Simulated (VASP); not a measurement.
Wanted: the native input for a VASP 6.6.1 run.

* Task: single point
* Functional: r2SCAN
* Potentials or basis: VASP PAW PBE potentials, release 64 (W_sv, Sb)
* Cutoff: 550 eV
* k mesh: 10 × 10 × 10
* Occupations: gaussian, width 0.05 eV
* Spin: no spin polarisation
* Hubbard terms: W d U = 6.0 eV
* Dipole correction: no
* Further INCAR settings: ALGO = Normal; EDIFF = 1e-06; NBANDS = 16

SbW:

```
W Sb
1.0
     0.00000    3.05379    3.05379
     3.05379    0.00000    3.05379
     3.05379    3.05379    0.00000
W Sb
1 1
Direct
  0.00000 0.00000 0.00000
  0.25000 0.25000 0.25000
```

The input as run:

POSCAR

```
SbW
1.0
    0.0000000000      3.0537902420      3.0537902420
    3.0537902420      0.0000000000      3.0537902420
    3.0537902420      3.0537902420      0.0000000000
W Sb
1 1
Direct
    0.0000000000      0.0000000000      0.0000000000
    0.2500000000      0.2500000000      0.2500000000
```

INCAR.step1

```
SYSTEM = SbW
PREC     = Accurate       ! precision mode
ENCUT    = 550            ! plane-wave cutoff, eV
ISMEAR   = 0              ! smearing method
SIGMA    = 0.05           ! smearing width, eV
LREAL    = .FALSE.        ! projectors in reciprocal space
LASPH    = .TRUE.         ! aspherical terms in the spheres
NELM     = 200            ! most SCF steps
LMAXMIX  = 4              ! l up to which the mixer works
LDAU     = .TRUE.         ! DFT+U
LDAUTYPE = 2            
LDAUL    = 2 -1           ! shell
LDAUU    = 6 0            ! U, eV
LDAUJ    = 0 0          
NBANDS   = 16             ! bands
GGA      = PE             ! functional
ALGO     = Normal         ! electronic algorithm
EDIFF    = 1E-5           ! SCF threshold, eV
LWAVE    = .TRUE.         ! write WAVECAR
LCHARG   = .FALSE.        ! write CHGCAR
GGA_COMPAT= .FALSE.
```

INCAR.step2

```
SYSTEM = SbW
PREC     = Accurate       ! precision mode
ENCUT    = 550            ! plane-wave cutoff, eV
EDIFF    = 1E-6           ! SCF threshold, eV
ISMEAR   = 0              ! smearing method
SIGMA    = 0.05           ! smearing width, eV
LREAL    = .FALSE.        ! projectors in reciprocal space
LASPH    = .TRUE.         ! aspherical terms in the spheres
NELM     = 200            ! most SCF steps
ALGO     = Normal         ! electronic algorithm
ISIF     = 2              ! what is computed and relaxed
LWAVE    = .FALSE.        ! write WAVECAR
LCHARG   = .FALSE.        ! write CHGCAR
LMAXMIX  = 4              ! l up to which the mixer works
LDAU     = .TRUE.         ! DFT+U
LDAUTYPE = 2            
LDAUL    = 2 -1           ! shell
LDAUU    = 6 0            ! U, eV
LDAUJ    = 0 0          
LDAUPRINT= 1            
METAGGA  = R2SCAN         ! meta-GGA
LMIXTAU  = .TRUE.       
NBANDS   = 16             ! bands
ISTART   = 1            
GGA_COMPAT= .FALSE.
```

KPOINTS

```
regular mesh
0
G
  10 10 10
  0 0 0
```

Potentials or basis: VASP PAW PBE potentials, release 64 (W_sv, Sb).

Launch:

```bash
$ cat potpaw_PBE.64/W_sv/POTCAR potpaw_PBE.64/Sb/POTCAR > POTCAR
$ cp INCAR.step1 INCAR
$ mpirun -np 1 vasp_std > vasp.out
$ cp INCAR.step2 INCAR
$ mpirun -np 1 vasp_std > vasp.out
```

Results of the run:

* Pressure: 3.5 GPa
* Band gap on the k mesh: zero (an odd number of electrons rules out a gap without spin polarisation)

Caveat: the cell stands under pressure; the PAW data sets were made with another functional, which shifts forces and pressure a little; spin-orbit coupling is left out, which moves the levels of the heavy elements; an odd number of electrons without spin polarisation forces a metal; a magnetic or distorted state may lie lower; U without spin polarisation on a metal has little footing; the U is typed as a test and isn't derived for this compound.

Run time: 4 min on 1 thread of Intel Xeon 8481C, with other jobs on the host, peak memory 0.24 GiB.
